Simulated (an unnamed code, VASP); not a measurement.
**One calculation of Al3BN2, two programs**

```
Al B N
1.0
     5.07710    0.00000    0.00000
    -2.53855    4.39690    0.00000
     0.00000    0.00000    3.02980
Al B N
3 1 2
Direct
  0.50000 0.00000 0.50000
  0.50000 0.50000 0.50000
  0.00000 0.50000 0.50000
  0.00000 0.00000 0.00000
  0.33333 0.66667 0.00000
  0.66667 0.33333 0.00000
```

Change from the starting cell: species swapped into the GdCo3B2 type (P6/mmm, No. 191).

Alike in both runs: task single point; functional PBE; k mesh 6 × 6 × 6; occupations gaussian, width 0.1 eV; collinear spin.

```csv
,VASP,unnamed code
version,VASP 6.6.1,unnamed code
potentials or method,"VASP PAW PBE potentials, release 64 (Al, B, N)","scalar-relativistic, plane waves, PAW"
plane-wave cutoff (eV),520,420
valence electrons in the cell,22,22
```

```tsv
	VASP	unnamed code	unnamed code less VASP
gap on the k mesh at the Fermi level (eV)	none	none	-
pressure (GPa)	-5.0	-4.9	+0.15
traceless stress, the component that is largest in VASP (GPa)	-46.39	-46.40	-0.006
net moment per atom (μB)	0.00	0.00	0.000
```

A gap of «none» marks a metal or a gap that the smearing closes. The unnamed code's warnings: seeded moment not kept.

Time and hardware:

- unnamed code: 9.9 s of wall time on 1 thread of an Intel Xeon at 2.7 GHz, started by `dft run input.yaml --threads 1 --pin off --max-ram 2560MiB --backend cpu --events-out ev --progress --plain --runs-dir out`.

Each run was timed once on a host shared with other jobs, which can slow it. A time includes anything else that the run computed. The unnamed code was a development build.
